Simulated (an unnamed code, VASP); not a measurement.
# Be2C in VASP and in the unnamed code

INCAR

```
SYSTEM = Be2C
PREC = Accurate
ENCUT = 600
EDIFF = 1E-6
ISMEAR = -1
SIGMA = 0.05
LREAL = .False.
LASPH = .True.
NELM = 120
ALGO = Normal
ISIF = 2
LWAVE = .False.
LCHARG = .False.
NBANDS = 11
GGA_COMPAT = .False.
```

The input KPOINTS:

```
Automatic mesh
0
Gamma
  11 11 11
  0 0 0
```

Contents of POSCAR:

```
Be2C
1.0
    0.0000000000      2.1504693608      2.1504693608
    2.1504693608      0.0000000000      2.1504693608
    2.1504693608      2.1504693608      0.0000000000
C Be
1 2
Direct
    0.0000000000      0.0000000000      0.0000000000
    0.7500000000      0.7500000000      0.7500000000
    0.2500000000      0.2500000000      0.2500000000
```

File input.yaml:

```yaml
crystal:
  lattice:
    - [0.0, 2.1504693608, 2.1504693608]
    - [2.1504693608, 0.0, 2.1504693608]
    - [2.1504693608, 2.1504693608, 0.0]
  atoms:
    - { symbol: C, position: [0.0, 0.0, 0.0] }
    - { symbol: Be, position: [0.75, 0.75, 0.75] }
    - { symbol: Be, position: [0.25, 0.25, 0.25] }
kpoints:
  mp_grid: { grid: [11, 11, 11] }
scf:
  occupations: { method: fermi_dirac, width: 0.05 }
hamiltonian:
  xc: lda
  pseudopotentials: { kind: all_electron, lapw: { basis_error: 0.002 } }
output:
  forces: true
  stress: true
  eigenvalues: true
```

Change from the starting cell: volume scaled by 0.98.

Alike in both runs: task single point; functional LDA; k mesh 11 × 11 × 11; occupations fermi-dirac, width 0.05 eV; no spin polarisation.

|  | VASP | unnamed code |
| --- | --- | --- |
| version | VASP 6.6.1 | unnamed code |
| potentials or method | VASP PAW LDA potentials, release 64 (C, Be), cutoff 600 eV | all-electron LAPW, scalar-relativistic |

The unnamed code gave:

```
gap on the k mesh at the Fermi level (eV) : 1.29
least direct gap on the mesh (eV)         : 4.06
pressure (GPa)                            : -4.9
```

Task: What did VASP give for the same quantities?

Result: gap on the k mesh at the Fermi level (eV): 1.28; least direct gap on the mesh (eV): 4.06; pressure (GPa): -4.3.

LDA's correlation is that of Perdew and Zunger in VASP and of Perdew and Wang (1992) in the unnamed code. The unnamed code ran all-electron here, and VASP with PAW potentials.

Cost of the runs:

- unnamed code: 2.2 s of wall time on 2 threads of an Arm Neoverse V1, started by `dft run input.yaml --threads 2 --pin off --max-ram 6144MiB --backend cpu --events-out ev --progress --plain --runs-dir out`.

Each time is that of a single run on a host shared with other jobs, which can slow it. A time includes anything else that the run computed. The unnamed code was a development build.
